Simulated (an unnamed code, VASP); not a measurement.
TiSi2: VASP beside the unnamed code

File INCAR:

```
SYSTEM = TiSi2
PREC     = Accurate       ! precision mode
ENCUT    = 600            ! plane-wave cutoff, eV
EDIFF    = 1E-7           ! SCF threshold, eV
ISMEAR   = -1             ! smearing method
SIGMA    = 0.15           ! smearing width, eV
LREAL    = .False.        ! projectors in reciprocal space
LASPH    = .True.         ! aspherical terms in the spheres
NELM     = 60             ! most SCF steps
ALGO     = Normal         ! electronic algorithm
ISIF     = 3              ! what is computed and relaxed
LWAVE    = .False.        ! write WAVECAR
LCHARG   = .False.        ! write CHGCAR
GGA      = PE             ! functional
IBRION   = 2              ! ionic algorithm
NSW      = 80             ! ionic steps
EDIFFG   = -0.001         ! ionic threshold
```

The input KPOINTS:

```
Automatic mesh
0
Gamma
  10 10 10
  0 0 0
```

The input POSCAR:

```
TiSi2
1.0
    1.7737084007     -6.7812415725      0.0000000000
    1.7737084007      6.7812415725      0.0000000000
    0.0000000000      0.0000000000      3.5791229251
Ti Si
2 4
Direct
    0.8968048255      0.1031951745      0.7500000000
    0.1031951745      0.8968048255      0.2500000000
    0.5591336980      0.4408663020      0.7500000000
    0.4408663020      0.5591336980      0.2500000000
    0.2498286293      0.7501713707      0.7500000000
    0.7501713707      0.2498286293      0.2500000000
```

Input for the unnamed code:

```yaml
crystal:
  lattice:
    - [1.7737084007, -6.7812415725, 0.0]
    - [1.7737084007, 6.7812415725, 0.0]
    - [0.0, 0.0, 3.5791229251]
  atoms:
    - { symbol: Ti, position: [0.8968048255, 0.1031951745, 0.75] }
    - { symbol: Ti, position: [0.1031951745, 0.8968048255, 0.25] }
    - { symbol: Si, position: [0.559133698, 0.440866302, 0.75] }
    - { symbol: Si, position: [0.440866302, 0.559133698, 0.25] }
    - { symbol: Si, position: [0.2498286293, 0.7501713707, 0.75] }
    - { symbol: Si, position: [0.7501713707, 0.2498286293, 0.25] }
basis:
  ecutwfc: 420
kpoints:
  mp_grid: { grid: [10, 10, 10] }
hamiltonian:
  xc: pbe
  pseudopotentials: { kind: paw, paw: { folder: soft_1 } }
scf:
  occupations: { method: fermi_dirac, width: 0.15 }
output:
  forces: true
  stress: true
  eigenvalues: true
relax:
  adjacent_minimum: "off"
  f_tol: 0.001
  max_steps: 60
  cell: { stress_tol: 0.01 }
```

Alike in both runs: task relaxation of cell and atoms; functional PBE; k mesh 10 × 10 × 10; occupations fermi-dirac, width 0.15 eV; no spin polarisation.

```csv
,VASP,unnamed code
version,VASP 6.6.1,unnamed code
potentials or method,"VASP PAW PBE potentials, release 64 (Ti_sv, Si)","scalar-relativistic, plane waves, PAW"
plane-wave cutoff (eV),600,420
valence electrons in the cell,40,40
```

|  | VASP | unnamed code | unnamed code less VASP |
| --- | --- | --- | --- |
| gap on the k mesh at the Fermi level, each at its own relaxed structure (eV) | none | none | - |
| relaxed volume (Å³/atom) | 14.36 | 14.36 | +0.001 |
| relaxed length of the cell vector where the two differ most in proportion (Å) | 3.580 | 3.580 | +0.0002 |

A gap of «none» marks a metal or a gap that the smearing closes.

How long it took:

|  | VASP | unnamed code |
| --- | --- | --- |
| wall time | not given | 27 s |
| run on | 1 core | 4 threads |
| processor | Intel Xeon 8259CL | AMD EPYC 7R43 (Zen 3) |
| launch command | `mpirun -np 1 vasp_std > vasp.out` | `dft run input.yaml --threads 4 --pin off --max-ram 10240MiB --backend cpu --events-out ev --progress --plain --runs-dir out` |

Each time is that of a single run on a shared host, so it is rough. The unnamed code's time covers its whole relaxation, of 5 steps. The unnamed code was a development build. These times show the scale of the cost.
